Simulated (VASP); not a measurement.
# Mg2O (P2/m) in VASP: single point with PBE

Aim: the single point of Mg2O with PBE.

Everything below comes from runs of VASP 6.6.1. Logs are shortened: lines on timing, memory, paths and dates and some standing lists are left out, and cuts for length are marked.

## Step 1: The cell of the first run

The structure is monoclinic, space group P2/m (No. 10). The conventional cell has a = 5.130 Å, b = 3.108 Å, c = 5.350 Å, α = 90.00°, β = 91.01°, γ = 90.00°. Within 2.9 Å of Mg (site symmetry m) lie 3 O at 2.20 to 2.22 Å. Within 2.9 Å of Mg (site symmetry m) lie 3 O at 2.18 Å. Within 2.9 Å of O (site symmetry 2/m) lie 6 Mg at 2.18 to 2.20 Å. O (site symmetry 2/m) has 6 Mg at 2.18 to 2.22 Å within 2.9 Å.

The cell was generated, and may not be a known phase.

## Step 2: Single point, PBE

INCAR

```
SYSTEM = Mg2O
ALGO = Normal
EDIFF = 1E-6
ENCUT = 600
GGA = PE
GGA_COMPAT = .FALSE.
ISIF = 2
ISMEAR = 0
LASPH = .TRUE.
LCHARG = .TRUE.
LELF = .TRUE.
LREAL = .FALSE.
LVHAR = .TRUE.
LWAVE = .FALSE.
NBANDS = 19
NELM = 120
PREC = Accurate
SIGMA = 0.2
```

KPOINTS

```
k-points
0
G
  3 5 3
  0 0 0
```

POSCAR

```
Mg2O
1.0
    5.1294081252      0.0000000000      0.0339608942
    0.0000000000      3.1084874531      0.0000000000
   -0.1293902223      0.0000000000      5.3484098275
Mg O
4 2
Direct
    0.7579272415      0.5000000000      0.1709727637
    0.2420727585      0.5000000000      0.8290272363
    0.7418774607      0.0000000000      0.6710986850
    0.2581225393      0.0000000000      0.3289013150
    0.0000000000      0.0000000000      0.0000000000
    0.5000000000      0.5000000000      0.5000000000
```

Potentials or basis: VASP PAW PBE potentials, release 64 (Mg, O).

Launch:

```bash
$ cat potpaw_PBE.64/Mg/POTCAR potpaw_PBE.64/O/POTCAR > POTCAR
$ mpirun -np 1 vasp_std > vasp.out
```

OUTCAR:

```text
SYSTEM = Mg2O
   EDIFF = 1E-6
   ENCUT = 600
   GGA = PE
   ISIF = 2
   ISMEAR = 0
   LASPH = .TRUE.
   LREAL = .FALSE.
   NELM = 120
   PREC = Accurate

 ion  position               nearest neighbor table
   1  0.758  0.500  0.171-   5 2.20   5 2.20   6 2.22   3 3.09   3 3.09   3 3.10   3 3.10   4 3.10
                             4 3.10   2 3.11   4 3.13   4 3.13   2 3.19
   2  0.242  0.500  0.829-   5 2.20   5 2.20   6 2.22   4 3.09   4 3.09   4 3.10   4 3.10   3 3.10
                             3 3.10   1 3.11   3 3.13   3 3.13   1 3.19
   3  0.742  0.000  0.671-   6 2.18   6 2.18   5 2.18   4 3.06   1 3.09   1 3.09   1 3.10   1 3.10
                             2 3.10   2 3.10   2 3.13   2 3.13   4 3.25
   4  0.258  0.000  0.329-   6 2.18   6 2.18   5 2.18   3 3.06   2 3.09   2 3.09   2 3.10   2 3.10
                             1 3.10   1 3.10   1 3.13   1 3.13   3 3.25
   5  0.000  0.000  0.000-   3 2.18   4 2.18   1 2.20   2 2.20   1 2.20   2 2.20
   6  0.500  0.500  0.500-   3 2.18   4 2.18   3 2.18   4 2.18   1 2.22   2 2.22

  LATTYP: Found a simple monoclinic cell.
 ALAT       =     5.1295205485
 B/A-ratio  =     0.6059996102
 C/A-ratio  =     1.0429775396
 COS(beta)  =    -0.0175659330

  Lattice vectors:

 A1 = (   5.1294081252,   0.0000000000,   0.0339608942)
 A2 = (   0.0000000000,   3.1084874531,   0.0000000000)
 A3 = (  -0.1293902223,   0.0000000000,   5.3484098275)

Analysis of symmetry for initial positions (statically):
=====================================================================
 Subroutine PRICEL returns:
 Original cell was already a primitive cell.

 Routine SETGRP: Setting up the symmetry group for a
 simple monoclinic supercell.

 Subroutine GETGRP returns: Found  4 space group operations
 (whereof  4 operations were pure point group operations)
 out of a pool of  4 trial point group operations.

The static configuration has the point symmetry C_2h.

Analysis of symmetry for dynamics (positions and initial velocities):
=====================================================================
 Subroutine PRICEL returns:
 Original cell was already a primitive cell.

 Routine SETGRP: Setting up the symmetry group for a
 simple monoclinic supercell.

 Subroutine GETGRP returns: Found  4 space group operations
 (whereof  4 operations were pure point group operations)
 out of a pool of  4 trial point group operations.

The dynamic configuration has the point symmetry C_2h.

 Subroutine INISYM returns: Found  4 space group operations
 (whereof  4 operations are pure point group operations),
 and found     1 'primitive' translations

----------------------------------------------------------------------------------------

                                     Primitive cell

  volume of cell :      85.2925

  direct lattice vectors                    reciprocal lattice vectors
     5.129408125  0.000000000  0.033960894     0.194923045  0.000000000  0.004715633
     0.000000000  3.108487453  0.000000000     0.000000000  0.321699867  0.000000000
    -0.129390222  0.000000000  5.348409828    -0.001237706  0.000000000  0.186941518

  length of vectors
     5.129520548  3.108487453  5.349974721     0.194980078  0.321699867  0.186945615

  position of ions in fractional coordinates (direct lattice)
     0.757927241  0.500000000  0.170972764
     0.242072759  0.500000000  0.829027236
     0.741877461  0.000000000  0.671098685
     0.258122539  0.000000000  0.328901315
     0.000000000  0.000000000  0.000000000
     0.500000000  0.500000000  0.500000000

  ion indices of the primitive-cell ions
   primitive index   ion index
                 1           1
                 2           2
                 3           3
                 4           4
                 5           5
                 6           6

----------------------------------------------------------------------------------------

 KPOINTS: k-points

Automatic generation of k-mesh.
 Grid dimensions read from file:
 generate k-points for:    3    5    3

 Generating k-lattice:

  Cartesian coordinates                     Fractional coordinates (reciprocal lattice)
     0.064974348  0.000000000  0.001571878     0.333333333  0.000000000  0.000000000
     0.000000000  0.064339973  0.000000000     0.000000000  0.200000000  0.000000000
    -0.000412569  0.000000000  0.062313839    -0.000000000  0.000000000  0.333333333

  Length of vectors
     0.064993359  0.064339973  0.062315205

  Shift w.r.t. Gamma in fractional coordinates (k-lattice)
     0.000000000  0.000000000  0.000000000

 Subroutine IBZKPT returns following result:
 ===========================================

 Found     15 irreducible k-points:

 Following reciprocal coordinates:
            Coordinates               Weight
  0.000000  0.000000  0.000000      1.000000
  0.333333  0.000000  0.000000      2.000000
  0.000000  0.200000  0.000000      2.000000
  0.333333  0.200000  0.000000      4.000000
  0.000000  0.400000  0.000000      2.000000
  0.333333  0.400000  0.000000      4.000000
  0.000000  0.000000  0.333333      2.000000
  0.333333  0.000000  0.333333      2.000000
 -0.333333  0.000000  0.333333      2.000000
  0.000000  0.200000  0.333333      4.000000
  0.333333  0.200000  0.333333      4.000000
 -0.333333  0.200000  0.333333      4.000000
  0.000000  0.400000  0.333333      4.000000
  0.333333  0.400000  0.333333      4.000000
 -0.333333  0.400000  0.333333      4.000000
   k-points           NKPTS =     15   k-points in BZ     NKDIM =     15   number of bands    NBANDS=     19
   number of dos      NEDOS =    301   number of ions     NIONS =      6
   total plane-waves  NPLWV =  56448
   dimension x,y,z NGX =    42 NGY =   28 NGZ =   48
   dimension x,y,z NGXF=    84 NGYF=   56 NGZF=   96
   ions per type =               4   2
   NGX,Y,Z   is equivalent  to a cutoff of  13.61, 14.97, 14.92 a.u.
   NGXF,Y,Z  is equivalent  to a cutoff of  27.22, 29.95, 29.83 a.u.
 SYSTEM =  Mg2O
   PREC   = accura    normal or accurate (medium, high low for compatibility)
   ISTART =      0    job   : 0-new  1-cont  2-samecut
   ICHARG =      2    charge: 1-file 2-atom 10-const
   ISPIN  =      1    spin polarized calculation?
   LNONCOLLINEAR =      F non collinear calculations
   LSORBIT =      F    spin-orbit coupling
   LASPH  =      T    aspherical Exc in radial PAW
   ENCUT  =  600.0 eV  44.10 Ry    6.64 a.u.  10.24  6.21 10.69*2*pi/ulx,y,z
   NELM   =    120;   NELMIN=  2; NELMDL= -5     # of ELM steps
   EDIFF  = 0.1E-05   stopping-criterion for ELM
   LREAL  =      F    real-space projection
   EDIFFG = 0.1E-04   stopping-criterion for IOM
   NSW    =      0    number of steps for IOM
   IBRION =     -1    ionic relax: 0-MD 1-quasi-New 2-CG
   NFREE  =      0    steps in history (QN), initial steepest desc. (CG)
   ISIF   =      2    stress and relaxation
   ISYM   =      2    0-nonsym 1-usesym 2-fastsym
   POTIM  = 0.5000    time-step for ionic-motion
   TEBEG  =    0.0;   TEEND  =   0.0 temperature during run
   PSTRESS=    0.0 pullay stress
   NELECT =      20.0000    total number of electrons
   NUPDOWN=      -1.0000    fix difference up-down
   EMIN   =  10.00;   EMAX   =-10.00  energy-range for DOS
   EFERMI =   0.00;   METHOD = LEGACY
   ISMEAR =     0;   SIGMA  =   0.20  broadening in eV -4-tet -1-fermi 0-gaus
   EFERMI_NEDOS =   21; number of points for ismear=-14 and -15
   IALGO  =     38    algorithm
   IMIX   =      4    mixing-type and parameters
     AMIX     =   0.40;   BMIX     =  1.00
     AMIX_MAG =   1.60;   BMIX_MAG =  1.00
  volume/ion in A,a.u.               =      14.22        95.93
  Fermi-wavevector in a.u.,A,eV,Ry     =   1.009519  1.907715 13.866095  1.019129
  Thomas-Fermi vector in A             =   2.142453
   LORBIT       =      0    0 simple, 1 ext, 2 COOP (PROOUT), +10 PAW based schemes
   GGA     = PE    functional components
   LHFCALC =     F    Hartree Fock is set to
   AEXX    =    0.0000 exact exchange contribution
   IVDW    =     0    specifies the selected vdW correction
   LEPSILON=     F    determine dielectric tensor
   LRPA    =     F    only Hartree local field effects (RPA)
 non-spin polarized calculation
 Gauss-broadening in eV      SIGMA  =   0.20
  energy-cutoff  :      600.00
  volume of cell :       85.29
 maximum number of plane-waves:      2864
 NGX is ok and might be reduce to    42

 number of electron      19.9999995 magnetization

 Free energy of the ion-electron system (eV)
  ---------------------------------------------------
  ext. energy  EPLUGINS =         0.00000000
  ---------------------------------------------------
  free energy    TOTEN  =       -24.26410130 eV

  energy without entropy =      -24.23611239  energy(sigma->0) =      -24.25010684

 E-fermi :   4.5686     XC(G=0):  -9.6249

 val. band max:        4.5602323326   @ k =   0.0000   0.4000   0.0000
 cond. band min:       5.1814908526   @ k =  -0.3333   0.2000   0.3333
 fundamental gap:      0.6212585200
 Fermi energy:         4.5686197804

 k-point     1 :       0.0000    0.0000    0.0000
  band No.  band energies     occupation
      1     -15.1142      2.00000
      2     -14.8824      2.00000
      3      -2.0794      2.00000
      4      -1.8892      2.00000
      5      -0.7707      2.00000
      6      -0.7294      2.00000
[... 11 lines left out ...]
     18      14.0512      0.00000
     19      14.3714      0.00000

 k-point     2 :       0.3333    0.0000    0.0000
  band No.  band energies     occupation
      1     -15.0529      2.00000
      2     -14.9367      2.00000
      3      -2.1077      2.00000
      4      -1.8418      2.00000
      5      -1.7556      2.00000
      6      -1.1201      2.00000
[... 11 lines left out ...]
     18      13.9675      0.00000
     19      14.4575      0.00000

 k-point     3 :       0.0000    0.2000    0.0000
  band No.  band energies     occupation
      1     -14.9840      2.00000
      2     -14.7955      2.00000
      3      -1.7627      2.00000
      4      -1.5982      2.00000
      5      -1.2293      2.00000
      6      -0.7442      2.00000
[... 11 lines left out ...]
     18      11.3920      0.00000
     19      11.9992      0.00000

 k-point     4 :       0.3333    0.2000    0.0000
  band No.  band energies     occupation
      1     -14.9337      2.00000
      2     -14.8393      2.00000
      3      -1.8496      2.00000
      4      -1.7368      2.00000
      5      -1.4977      2.00000
      6      -0.9545      2.00000
[... 11 lines left out ...]
     18      12.4783      0.00000
     19      12.9848      0.00000

 k-point     5 :       0.0000    0.4000    0.0000
  band No.  band energies     occupation
      1     -14.7407      2.00000
      2     -14.6679      2.00000
      3      -2.2077      2.00000
      4      -2.0446      2.00000
      5      -1.0634      2.00000
      6      -0.9775      2.00000
[... 11 lines left out ...]
     18      12.9129      0.00000
     19      12.9870      0.00000
[... 136 lines left out ...]
      2     -14.8556      2.00000
      3      -2.2372      2.00000
      4      -2.1600      2.00000
      5      -1.0491      2.00000
      6      -0.7247      2.00000
[... 11 lines left out ...]
     18      12.3655      0.00000
     19      12.8068      0.00000

 k-point    13 :       0.0000    0.4000    0.3333
  band No.  band energies     occupation
      1     -14.7205      2.00000
      2     -14.6839      2.00000
      3      -2.2560      2.00000
      4      -2.1779      2.00000
      5      -0.9202      2.00000
      6      -0.8744      2.00000
[... 11 lines left out ...]
     18      11.7626      0.00000
     19      12.4390      0.00000

 k-point    14 :       0.3333    0.4000    0.3333
  band No.  band energies     occupation
      1     -14.7072      2.00000
      2     -14.6917      2.00000
      3      -2.1537      2.00000
      4      -2.0609      2.00000
      5      -1.3189      2.00000
      6      -1.0954      2.00000
[... 11 lines left out ...]
     18      11.8301      0.00000
     19      12.7263      0.00000

 k-point    15 :      -0.3333    0.4000    0.3333
  band No.  band energies     occupation
      1     -14.7105      2.00000
      2     -14.6884      2.00000
      3      -2.1454      2.00000
      4      -2.0488      2.00000
      5      -1.3412      2.00000
      6      -1.0974      2.00000
[... 11 lines left out ...]
     18      12.0942      0.00000
     19      12.6883      0.00000

------------------------ aborting loop because EDIFF is reached ----------------------------------------

  FORCE on cell =-STRESS in cart. coord.  units (eV):
  Direction    XX          YY          ZZ          XY          YZ          ZX
  --------------------------------------------------------------------------------------
  -------------------------------------------------------------------------------------
  Total        0.0854197     -0.4578857      0.0624241      0.0000000      0.0000000      0.0613331
  in kB        1.6045678     -8.6011597      1.1726067      0.0000000      0.0000000      1.1521129
  external PRESSURE =      -1.9413284 kB  Pullay stress =       0.0000000 kB

 VOLUME and BASIS-vectors are now :
 -----------------------------------------------------------------------------
  energy-cutoff  :      600.00
  volume of cell :       85.29
      direct lattice vectors                 reciprocal lattice vectors
     5.129408125  0.000000000  0.033960894     0.194923045  0.000000000  0.004715633
     0.000000000  3.108487453  0.000000000     0.000000000  0.321699867  0.000000000
    -0.129390222  0.000000000  5.348409828    -0.001237706  0.000000000  0.186941518

 POSITION                                       TOTAL-FORCE (eV/Angst)
 -----------------------------------------------------------------------------------
      3.86560      1.55424      0.94017         0.053713     -0.000000      0.021705
      1.13442      1.55424      4.44220        -0.053713      0.000000     -0.021705
      3.71856      0.00000      3.61451        -0.064361     -0.000000     -0.028405
      1.28146      0.00000      1.76787         0.064361      0.000000      0.028405
      0.00000      0.00000      0.00000         0.000000     -0.000000      0.000000
      2.50001      1.55424      2.69119        -0.000000     -0.000000      0.000000
 -----------------------------------------------------------------------------------
    total drift:                                0.000000      0.000000     -0.000000

  FREE ENERGIE OF THE ION-ELECTRON SYSTEM (eV)
  ---------------------------------------------------
  free  energy   TOTEN  =       -24.2641012963 eV

  energy  without entropy=      -24.2361123875  energy(sigma->0) =      -24.25010684
```

Run time: 82 s. Hardware: 1 thread of Intel Xeon 8481C, shared host; peak memory 0.23 GiB.

What came out:

* Free energy: -24.2641 eV
* Pressure: -0.2 GPa
* Largest force: 0.070 eV/Å
* Band gap on the k mesh: zero (bands 10 and 11 overlap by 0.16 eV)

Forces on the atoms (eV/Å):
```
Mg   0.054  0.000  0.022
Mg  -0.054  0.000 -0.022
Mg  -0.064  0.000 -0.028
Mg   0.064  0.000  0.028
O    0.000  0.000  0.000
O    0.000  0.000  0.000
```

Levels at points of the mesh, in eV from the Fermi level:
| k point | band 6 | band 7 | band 8 | band 9 | band 10 | band 11 | band 12 | band 13 | band 14 | band 15 |
| --- | --- | --- | --- | --- | --- | --- | --- | --- | --- | --- |
| (0.00, 0.00, 0.00) | -5.30 | -4.81 | -4.33 | -4.25 | -2.30 | 2.27 | 2.39 | 3.03 | 5.13 | 5.31 |

Caveat: the k points lie up to 0.41 Å⁻¹ apart; semilocal functionals underestimate gaps, and a narrow one can read as zero.

The gap in the log of VASP goes by the Fermi energy; the results here count the filled bands.